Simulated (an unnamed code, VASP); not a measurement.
# BaF2: VASP beside the unnamed code

```xyz
3
Lattice="0.0000 3.1408 3.1408 3.1408 0.0000 3.1408 3.1408 3.1408 0.0000" Properties=species:S:1:pos:R:3 pbc="T T T"
Ba    0.0000    0.0000    0.0000
F     4.7113    4.7113    4.7113
F     1.5704    1.5704    1.5704
```

Change from the starting cell: volume scaled by 1.04.

Alike in both runs: task single point; functional PBE; k mesh 8 × 8 × 8; occupations fermi-dirac, width 0.05 eV; no spin polarisation.

|  | VASP | unnamed code |
| --- | --- | --- |
| version | VASP 6.6.1 | unnamed code |
| potentials or method | VASP PAW PBE potentials, release 64 (Ba_sv, F), cutoff 600 eV | all-electron LAPW, scalar-relativistic |

|  | VASP | unnamed code | unnamed code less VASP |
| --- | --- | --- | --- |
| gap on the k mesh at the Fermi level (eV) | 6.59 | 6.65 | +0.056 |
| least direct gap on the mesh (eV) | 6.65 | 6.73 | +0.073 |
| pressure (GPa) | -0.1 | -0.9 | -0.82 |

The unnamed code ran all-electron here, and VASP with PAW potentials.

Neither program's run includes spin-orbit coupling.

Cost of the runs:

- unnamed code: 5.2 s of wall time on 2 threads of an Arm Neoverse V1, started by `dft run input.yaml --threads 2 --pin off --max-ram 6144MiB --backend cpu --events-out ev --progress --plain --runs-dir out`.

Each run was timed once on a host shared with other jobs, which can slow it. A time includes anything else that the run computed. The unnamed code was a development build. These times show the scale of the cost.
